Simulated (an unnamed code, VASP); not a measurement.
This is a calculation of InSe for VASP 6.6.1.

Contents of INCAR:

```
ALGO = Normal
EDIFF = 1E-6
ENCUT = 520
GGA = PE
ISIF = 2
ISMEAR = 0
LASPH = True
LCHARG = False
LREAL = False
LWAVE = False
NBANDS = 27
NELM = 60
PREC = Accurate
SIGMA = 0.024
```

The input KPOINTS:

```
k-points
0
Gamma
  8 8 8
```

The input POSCAR:

```
InSe
1.0
    2.0000000000      1.1547005384      8.4400000000
   -2.0000000000      1.1547005384      8.4400000000
    0.0000000000     -2.3094010768      8.4400000000
In Se
2 2
Direct
    0.8886000000      0.8886000000      0.8886000000
    0.0000000000      0.0000000000      0.0000000000
    0.1719000000      0.1719000000      0.1719000000
    0.3835000000      0.3835000000      0.3835000000
```

Potentials or basis: VASP PAW PBE potentials, release 64 (In_d, Se).

The run is started by

```console
$ cat potpaw_PBE.64/In_d/POTCAR potpaw_PBE.64/Se/POTCAR > POTCAR
$ mpirun -np 1 vasp_std > vasp.out
```

Question: Translate it to the unnamed code. Potentials there: unnamed-code PAW.

Answer: As run (the cutoff follows the program's own potentials):

Contents of input.yaml:

```yaml
crystal:
  lattice:
    - [2.0, 1.1547005384, 8.44]
    - [-2.0, 1.1547005384, 8.44]
    - [0.0, -2.3094010768, 8.44]
  atoms:
    - { symbol: In, position: [0.8886, 0.8886, 0.8886] }
    - { symbol: In, position: [0.0, 0.0, 0.0] }
    - { symbol: Se, position: [0.1719, 0.1719, 0.1719] }
    - { symbol: Se, position: [0.3835, 0.3835, 0.3835] }
hamiltonian:
  xc: pbe
  pseudopotentials: { kind: paw }
kpoints:
  mp_grid: { grid: [8, 8, 8] }
scf:
  occupations: { method: gaussian, width: 0.024 }
output:
  forces: true
  stress: true
  eigenvalues: true
```

Potentials or basis: unnamed-code PAW.

Launch:

```console
$ dft run input.yaml --threads 2 --pin off --max-ram 5632MiB --backend cpu --events-out ev --progress --plain --runs-dir out
```

Both were run:

|  | VASP | unnamed code | unnamed code less VASP |
| --- | --- | --- | --- |
| gap on the k mesh at the Fermi level (eV) | 0.43 | 0.44 | +0.013 |
| least direct gap on the mesh (eV) | 0.43 | 0.44 | +0.013 |
| pressure (GPa) | 2.8 | 2.7 | -0.04 |
| traceless stress, the component that is largest in VASP (GPa) | -0.80 | -0.80 | +0.005 |
| rms of the force components (eV/Å) | 0.187 | 0.178 | -0.0090 |

Atom by atom the forces differ by 0.009 eV/Å (rms over components). VASP's potentials hold 38 valence electrons a cell and the unnamed code's 58, so a difference there can come from the potentials and not from the codes.

Run times:

|  | VASP | unnamed code |
| --- | --- | --- |
| wall time | not given | 22 s |
| run on | 1 core | 2 threads |
| processor | Intel Xeon 6975P-C (Granite Rapids) | Intel Xeon at 2.5 GHz (Skylake/Cascade Lake) |
| launch command | `mpirun -np 1 vasp_std > vasp.out` | `dft run input.yaml --threads 2 --pin off --max-ram 5632MiB --backend cpu --events-out ev --progress --plain --runs-dir out` |

Each time is that of a single run on a host shared with other jobs, which can slow it. A run may also have computed things that aren't shown. The unnamed code was a development build.
